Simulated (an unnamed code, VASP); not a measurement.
## Al2O3 in VASP and in the unnamed code

```
CELL_PARAMETERS angstrom
2.84647 -0.00560 -0.00091
-1.42807 2.47061 0.00079
-0.00294 0.00125 9.25321
ATOMIC_POSITIONS crystal
Al 0.01772 0.02311 0.14739
Al 0.00177 0.99536 0.85195
O 0.34911 0.68778 0.21814
O 0.66882 0.34163 0.99949
O 0.33411 0.66252 0.78121
```

Alike in both runs: task single point; functional LDA; k mesh 3 × 3 × 1; no spin polarisation.

|  | VASP | unnamed code |
| --- | --- | --- |
| version | VASP 6.6.1 | unnamed code |
| potentials or method | VASP PAW LDA potentials, release 64 (Al, O), cutoff 520 eV | plane waves, PAW |
| occupations | gaussian, width 0.01 eV | fixed |
| valence electrons in the cell | 24 | 24 |

```csv
,VASP,unnamed code,unnamed code less VASP
pressure (GPa),0.7,-0.1,-0.73
"traceless stress, the component that is largest in VASP (GPa)",-0.14,-0.15,-0.002
rms of the force components (eV/Å),0.038,0.026,-0.0121
```

LDA's correlation is that of Perdew and Zunger in VASP and of Perdew and Wang (1992) in the unnamed code. Atom by atom the forces differ by 0.014 eV/Å (rms over components). The unnamed code's warnings: stress scf threshold loose.

The k mesh is coarse, so the values compare programs but aren't converged.
